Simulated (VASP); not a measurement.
# RbBr (P6_3/mmc) in VASP: settings compared, part 2 of 2

VASP 6.6.1.

**3. Vibrations by perturbation theory, PBEsol**

This run uses another cell than the first one, of 40.13 Å³/atom.

Input file INCAR:

```
PREC     = Accurate       # precision mode
ENCUT    = 520            # plane-wave cutoff, eV
EDIFF    = 1E-8           # SCF threshold, eV
ISMEAR   = 0              # smearing method
SIGMA    = 0.01           # smearing width, eV
LREAL    = False          # projectors in reciprocal space
LASPH    = True           # aspherical terms in the spheres
NELM     = 100            # most SCF steps
ALGO     = Normal         # electronic algorithm
ISIF     = 2              # what is computed and relaxed
LWAVE    = False          # write WAVECAR
LCHARG   = False          # write CHGCAR
GGA      = PS             # functional
IBRION   = 8              # ionic algorithm
NSW      = 1              # ionic steps
LEPSILON = True           # dielectric tensor by DFPT
```

Input file KPOINTS:

```
regular mesh
0
Gamma
  6 6 4
```

Input file POSCAR:

```
RbBr
1.0
    4.7168325125      0.0000000000      0.0000000000
   -2.3584162562      4.0848967812      0.0000000000
    0.0000000000      0.0000000000      8.3306211430
Rb Br
2 2
Direct
    0.0000000000      0.0000000000      0.0000000000
    0.0000000000      0.0000000000      0.5000000000
    0.3333333333      0.6666666667      0.2500000000
    0.6666666667      0.3333333333      0.7500000000
```

Potentials or basis: VASP PAW PBE potentials, release 64 (Rb_sv, Br).

Command:

```console
$ cat potpaw_PBE.64/Rb_sv/POTCAR potpaw_PBE.64/Br/POTCAR > POTCAR
$ mpirun -np 1 vasp_std > vasp.out
```

OUTCAR:

```text
PREC = Accurate
   ENCUT = 520
   EDIFF = 1E-8
   ISMEAR = 0
   LREAL = False
   LASPH = True
   NELM = 100
   ISIF = 2
   GGA = PS
   IBRION = 8
   NSW = 1
   LEPSILON = True

 ion  position               nearest neighbor table
   1  0.000  0.000  0.000-   3 3.43   4 3.43   3 3.43   4 3.43   4 3.43   3 3.43   2 4.17   2 4.17

   2  0.000  0.000  0.500-   3 3.43   4 3.43   3 3.43   4 3.43   4 3.43   3 3.43   1 4.17   1 4.17

   3  0.333  0.667  0.250-   1 3.43   2 3.43   1 3.43   2 3.43   1 3.43   2 3.43
   4  0.667  0.333  0.750-   1 3.43   2 3.43   1 3.43   2 3.43   1 3.43   2 3.43

  LATTYP: Found a hexagonal cell.
 ALAT       =     4.7168325125
 C/A-ratio  =     1.7661473289

  Lattice vectors:

 A1 = (   4.7168325125,   0.0000000000,   0.0000000000)
 A2 = (  -2.3584162562,   4.0848967812,   0.0000000000)
 A3 = (   0.0000000000,   0.0000000000,   8.3306211430)

Analysis of symmetry for initial positions (statically):
=====================================================================
 Subroutine PRICEL returns:
 Original cell was already a primitive cell.

 Routine SETGRP: Setting up the symmetry group for a
 hexagonal supercell.

 Subroutine GETGRP returns: Found 24 space group operations
 (whereof 12 operations were pure point group operations)
 out of a pool of 24 trial point group operations.

The static configuration has the point symmetry D_3d.
 The point group associated with its full space group is D_6h.

Analysis of symmetry for dynamics (positions and initial velocities):
=====================================================================
 Subroutine PRICEL returns:
 Original cell was already a primitive cell.

 Routine SETGRP: Setting up the symmetry group for a
 hexagonal supercell.

 Subroutine GETGRP returns: Found 24 space group operations
 (whereof 12 operations were pure point group operations)
 out of a pool of 24 trial point group operations.

The dynamic configuration has the point symmetry D_3d.
 The point group associated with its full space group is D_6h.

 Subroutine INISYM returns: Found 24 space group operations
 (whereof 12 operations are pure point group operations),
 and found     1 'primitive' translations

----------------------------------------------------------------------------------------

                                     Primitive cell

  volume of cell :     160.5125

  direct lattice vectors                    reciprocal lattice vectors
     4.716832512  0.000000000  0.000000000     0.212006680  0.122402114  0.000000000
[... 714 lines left out ...]
           2.576037     0.000000     0.000000
           0.000000     2.576037    -0.000000
          -0.000000    -0.000000     2.625204
 ------------------------------------------------------

 PIEZOELECTRIC TENSOR (including local field effects)  for field in x, y, z        (e  Angst)
          XX          YY          ZZ          XY          YZ          ZX
  --------------------------------------------------------------------------------
  x     0.00000     0.00000     0.00000     0.00000     0.00000     0.00000
  y     0.00000     0.00000     0.00000     0.00000     0.00000     0.00000
  z     0.00000     0.00000     0.00000     0.00000     0.00000     0.00000

 PIEZOELECTRIC TENSOR (including local field effects)  for field in x, y, z        (C/m^2)
          XX          YY          ZZ          XY          YZ          ZX
  --------------------------------------------------------------------------------
  x     0.00000     0.00000     0.00000     0.00000     0.00000     0.00000
  y     0.00000     0.00000     0.00000     0.00000     0.00000     0.00000
  z     0.00000     0.00000     0.00000     0.00000     0.00000     0.00000

 BORN EFFECTIVE CHARGES (including local field effects) (in |e|, cummulative output)
 ---------------------------------------------------------------------------------
 ion    1
    1     1.13550     0.00000     0.00000
    2     0.00000     1.13550     0.00000
    3     0.00000     0.00000     1.21070
 ion    2
    1     1.13550     0.00000    -0.00000
    2     0.00000     1.13550    -0.00000
    3    -0.00000     0.00000     1.21070
 ion    3
    1    -1.13550    -0.00000     0.00000
    2    -0.00000    -1.13550     0.00000
    3     0.00000     0.00000    -1.21070
 ion    4
    1    -1.13550    -0.00000     0.00000
    2    -0.00000    -1.13550     0.00000
    3    -0.00000     0.00000    -1.21070

 INTERNAL STRAIN TENSOR FOR ION    4 for displacements in x,y,z  (eV/Angst):
          X           Y           Z          XY          YZ          ZX
  --------------------------------------------------------------------------------
  x    -0.00000     0.00000    -0.00000    -1.35508     0.00000     0.00000
  y    -1.35508     1.35508     0.00000     0.00000     0.00000     0.00000
  z     0.00000     0.00000     0.00000    -0.00000    -0.00000    -0.00000

 SECOND DERIVATIVES (NOT SYMMETRIZED)
 ------------------------------------
               1X          1Y          1Z          2X          2Y          2Z          3X          3Y          3Z          4X          4Y          4Z
  1X    -0.982830   -0.000000    0.000000   -0.056938   -0.000000    0.000000    0.519884    0.000000    0.000000    0.519884    0.000000    0.000000
  1Y    -0.000000   -0.982830    0.000000   -0.000000   -0.056938    0.000000    0.000000    0.519884    0.000000    0.000000    0.519884    0.000000
  1Z     0.000000    0.000000   -2.185728    0.000000   -0.000000    0.987713   -0.000000   -0.000000    0.599008   -0.000000   -0.000000    0.599008
  2X    -0.056938   -0.000000    0.000000   -0.982830   -0.000000    0.000000    0.519884    0.000000    0.000000    0.519884    0.000000    0.000000
  2Y    -0.000000   -0.056938    0.000000   -0.000000   -0.982830    0.000000    0.000000    0.519884    0.000000    0.000000    0.519884    0.000000
  2Z    -0.000000   -0.000000    0.987713   -0.000000    0.000000   -2.185728    0.000000   -0.000000    0.599008    0.000000    0.000000    0.599008
  3X     0.523444    0.000000   -0.000000    0.523444    0.000000    0.000000   -1.130309   -0.000000    0.000000    0.083420    0.000000    0.000000
  3Y     0.000000    0.523444   -0.000000    0.000000    0.523444    0.000000   -0.000000   -1.130309    0.000000    0.000000    0.083420    0.000000
  3Z     0.000000    0.000000    0.602159    0.000000    0.000000    0.602159   -0.000000    0.000000   -1.797065    0.000000   -0.000000    0.592746
  4X     0.523444    0.000000   -0.000000    0.523444    0.000000    0.000000    0.083420    0.000000    0.000000   -1.130309   -0.000000    0.000000
  4Y     0.000000    0.523444   -0.000000    0.000000    0.523444    0.000000    0.000000    0.083420    0.000000   -0.000000   -1.130309    0.000000
  4Z     0.000000    0.000000    0.602159    0.000000    0.000000    0.602159    0.000000   -0.000000    0.592746   -0.000000    0.000000   -1.797065

 Eigenvectors and eigenvalues of the dynamical matrix
 ----------------------------------------------------

   1 f  =    3.012411 THz    18.927534 2PiTHz  100.483202 cm-1    12.458324 meV
             X         Y         Z           dx          dy          dz
      0.000000  0.000000  0.000000    -0.000000   -0.000000    0.707107
      0.000000  0.000000  4.165311    -0.000000   -0.000000   -0.707107
     -0.000000  2.723265  2.082655     0.000000   -0.000000   -0.000000
      2.358416  1.361632  6.247966    -0.000000    0.000000   -0.000000
[... 71 lines left out ...]
  12 f/i=    0.004238 THz     0.026625 2PiTHz    0.141349 cm-1     0.017525 meV
             X         Y         Z           dx          dy          dz
      0.000000  0.000000  0.000000     0.417359    0.291677    0.000000
      0.000000  0.000000  4.165311     0.417359    0.291677    0.000000
     -0.000000  2.723265  2.082655     0.402170    0.281062    0.000000
      2.358416  1.361632  6.247966     0.402170    0.281062    0.000000

--------------------------------------------------------------------------------------------------------

 MACROSCOPIC STATIC DIELECTRIC TENSOR IONIC CONTRIBUTION
 ------------------------------------------------------
           2.786355     0.000000     0.000000
           0.000000     2.786355    -0.000000
           0.000000    -0.000000     2.751401
 ------------------------------------------------------

 ELASTIC MODULI CONTR FROM IONIC RELAXATION (kBar)
 Direction    XX          YY          ZZ          XY          YZ          ZX
 --------------------------------------------------------------------------------
 XX         -30.2023     30.2023      0.0000     -0.0000     -0.0000     -0.0000
 YY          30.2023    -30.2023     -0.0000     -0.0000      0.0000      0.0000
 ZZ           0.0000     -0.0000     -0.0000     -0.0000      0.0000      0.0000
 XY          -0.0000     -0.0000     -0.0000    -30.2023      0.0000      0.0000
 YZ          -0.0000      0.0000      0.0000      0.0000     -0.0000     -0.0000
 ZX          -0.0000      0.0000      0.0000      0.0000     -0.0000     -0.0000
 --------------------------------------------------------------------------------

 PIEZOELECTRIC TENSOR IONIC CONTR  for field in x, y, z        (C/m^2)
          XX          YY          ZZ          XY          YZ          ZX
  --------------------------------------------------------------------------------
  x     0.00000    -0.00000    -0.00000    -0.00000    -0.00000    -0.00000
  y    -0.00000     0.00000     0.00000     0.00000     0.00000     0.00000
  z     0.00000    -0.00000    -0.00000     0.00000     0.00000     0.00000
```

It took 19 min on 1 thread of Intel Xeon Platinum 8488C (Sapphire Rapids), shared host; peak memory 0.66 GiB.

What came out:

| Quantity | Value |
| --- | --- |
| Electronic dielectric tensor (diagonal) | 2.58, 2.58, 2.63 |
| Born charges (mean of the diagonal) | Rb +1.16; Br -1.16 e |
| Highest phonon frequency at Γ, LO-TO splitting left out | 100 cm⁻¹ |

Phonon frequencies in cm⁻¹ (negative: imaginary):
| q point | frequencies |
| --- | --- |
| (0.000, 0.000, 0.000) | 0 0 0 54 54 64 64 83 83 89 90 100 |

Electronic dielectric tensor:
```
2.58 0.00 0.00
0.00 2.58 0.00
0.00 0.00 2.63
```

Born effective charge tensors (e):
atom 1, Rb
```
1.14 0.00 0.00
0.00 1.14 0.00
0.00 0.00 1.21
```
atom 2, Rb
```
1.14 0.00 0.00
0.00 1.14 0.00
0.00 0.00 1.21
```
atom 3, Br
```
-1.14  0.00  0.00
 0.00 -1.14  0.00
 0.00  0.00 -1.21
```
atom 4, Br
```
-1.14  0.00  0.00
 0.00 -1.14  0.00
 0.00  0.00 -1.21
```

Caveat: the PAW data sets were made with another functional, which shifts forces and pressure a little.
